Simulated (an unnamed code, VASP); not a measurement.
**MnO in VASP and in the unnamed code**

```
Mn O
1.0
     0.00000    2.22391    2.22391
     2.22391    0.00000    2.22391
     2.22391    2.22391    0.00000
Mn O
1 1
Direct
  0.00000 0.00000 0.00000
  0.50000 0.50000 0.50000
```

Alike in both runs: functional PBEsol; k mesh 10 × 10 × 10; occupations fermi-dirac, width 0.05 eV; collinear spin; Hubbard terms Mn d U = 8.0 eV.

|  | VASP | unnamed code |
| --- | --- | --- |
| version | VASP 6.6.1 | unnamed code |
| potentials or method | VASP PAW PBE potentials, release 64 (Mn_sv, O) | unnamed-code PAW |
| plane-wave cutoff (eV) | 700 | 420 |
| valence electrons in the cell | 21 | 21 |
| task | single point | band structure |

```csv
,VASP,unnamed code,unnamed code less VASP
gap on the k mesh at the Fermi level (eV),0.89,0.54,-0.351
least direct gap on the mesh (eV),2.66,2.40,-0.263
pressure (GPa),1.1,7.4,+6.24
net moment per atom (μB),2.50,2.50,0.000
size of the moment on the site where the two differ most (μB),4.68,4.33,-0.355
```

VASP's potentials were made for PBE, not for PBEsol. Site moments also hang on the region over which each program counts them. The programs project onto different local orbitals, so the same U acts differently, and such runs can settle in different states.

Noted on the unnamed code's run: the magnetic or orbital state may not be the lowest.

Cost of the runs:

|  | VASP | unnamed code |
| --- | --- | --- |
| wall time | not given | 3.4 s |
| run on | 1 core | 2 threads |
| processor | Intel Xeon Platinum 8488C (Sapphire Rapids) | Arm Neoverse V2 |
| launch command | `mpirun -np 1 vasp_std > vasp.out` | `dft run input.yaml --threads 2 --pin off --max-ram 5632MiB --backend cpu --events-out ev --progress --plain --runs-dir out` |

Each time is that of a single run on a shared host, so it is rough. A time includes anything else that the run computed. The unnamed code was a development build.
